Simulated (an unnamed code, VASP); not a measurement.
PtPb in VASP and in the unnamed code

```
Pt Pb
1.0
     4.19256    0.00000    0.00000
    -2.09628    3.63086    0.00000
     0.00000    0.00000    5.38226
Pt Pb
2 2
Direct
  0.33333 0.66667 0.25000
  0.66667 0.33333 0.75000
  0.00000 0.00000 0.00000
  0.00000 0.00000 0.50000
```

Change from the starting cell: volume scaled by 0.96, crystal datasets.

Alike in both runs: task electric field gradients; functional LDA; k mesh 10 × 10 × 7; occupations fermi-dirac, width 0.05 eV; no spin polarisation.

|  | VASP | unnamed code |
| --- | --- | --- |
| version | VASP 6.6.1 | unnamed code |
| potentials or method | VASP PAW LDA potentials, release 64 (Pt, Pb_d), cutoff 520 eV | all-electron PAW with datasets made for the crystal, scalar-relativistic |

```csv
,VASP,unnamed code,unnamed code less VASP
pressure (GPa),13.0,12.6,-0.43
"traceless stress, the component that is largest in VASP (GPa)",19.36,19.39,+0.033
size of Vzz on the site where it differs most (V/Å²),10.3,92.1,+81.82
```

LDA's correlation is that of Perdew and Zunger in VASP and of Perdew and Wang (1992) in the unnamed code. One of these differences is far larger than is usual between the two programs; its cause wasn't traced. The unnamed code ran all-electron here, and VASP with PAW potentials.

Spin-orbit coupling is off throughout.

Run times:

|  | VASP | unnamed code |
| --- | --- | --- |
| wall time | not given | 32 s |
| run on | 1 core | 1 thread |
| processor | Intel Xeon Platinum 8259CL (Skylake/Cascade Lake) | Arm Neoverse V1 |
| launch command | `mpirun -np 1 vasp_std > vasp.out` | `dft run input.yaml --threads 1 --pin off --max-ram 4096MiB --backend cpu --events-out ev --progress --plain --runs-dir out` |

Each time is that of a single run on a host shared with other jobs, which can slow it. A time includes anything else that the run computed. The unnamed code was a development build.
